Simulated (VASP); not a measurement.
The system is HoO3.

```
Ho O
1.0
     3.40963    0.00000    0.00000
     0.00000    3.40963    0.00000
     0.00000    0.00000    4.22304
Ho O
1 3
Direct
  0.00000 0.00000 0.50000
  0.50000 0.50000 0.00000
  0.00000 0.00000 0.00000
  0.50000 0.50000 0.50000
```

The cell was built from a structure type or drawn by symmetry, and may not be a known phase.

| Item | Value |
| --- | --- |
| Program | VASP 6.6.1 |
| Task | relaxation of cell and atoms |
| Functional | PBE |
| Potentials or basis | VASP PAW PBE potentials, release 64 (Ho_3, O), 4f in core |
| Cutoff | 600 eV |
| k mesh | 6 × 6 × 4 |
| Occupations | gaussian, width 0.1 eV |
| Spin | no spin polarisation |

At the start: pressure 0.8 GPa; volume 12.27 Å³/atom.

How do energy, volume and symmetry change on relaxing?

Over 9 steps the energy falls by 2.2 meV/atom and the volume is 12.13 Å³/atom (-1.2 %); space group P4/mmm (No. 123, to 0.1 Å) before and after.

The path:
| step | energy change (eV) | largest force (eV/Å) | pressure (GPa) | volume (Å³) |
| --- | --- | --- | --- | --- |
| 1 | 0.0000 | 0.0000 | 0.75 | 49.10 |
| 2 | -0.0025 | 0.0000 | -1.01 | 49.51 |
| 3 | -0.0026 | 0.0000 | -0.70 | 49.42 |
| 4 | -0.0043 | 0.0000 | -0.31 | 49.19 |
| 5 | -0.0062 | 0.0000 | 0.33 | 48.79 |
| 6 | -0.0053 | 0.0000 | 1.87 | 47.98 |
| 7 | -0.0066 | 0.0000 | 0.83 | 48.51 |
| 8 | -0.0077 | 0.0000 | 0.57 | 48.52 |
| 9 | -0.0089 | 0.0000 | 0.23 | 48.52 |

Final structure:
```
Ho O
1.0
     3.34049    0.00000    0.00000
     0.00000    3.34049    0.00000
     0.00000    0.00000    4.34846
Ho O
1 3
Direct
  0.00000 0.00000 0.50000
  0.50000 0.50000 0.00000
  0.00000 0.00000 0.00000
  0.50000 0.50000 0.50000
```

Caveat: the k points lie up to 0.36 Å⁻¹ apart in the final cell, too coarse for converged energies and pressures of a metal; an odd number of electrons without spin polarisation forces a metal; a magnetic or distorted state may lie lower; the run has no spin polarisation.

The PBE cell relaxation behind this (4 atoms in its input) took 1.7 min on one MPI rank of Intel Xeon 6975P-C (Granite Rapids). The command was `mpirun -np 1 vasp_std > vasp.out`. The host was shared with other jobs.
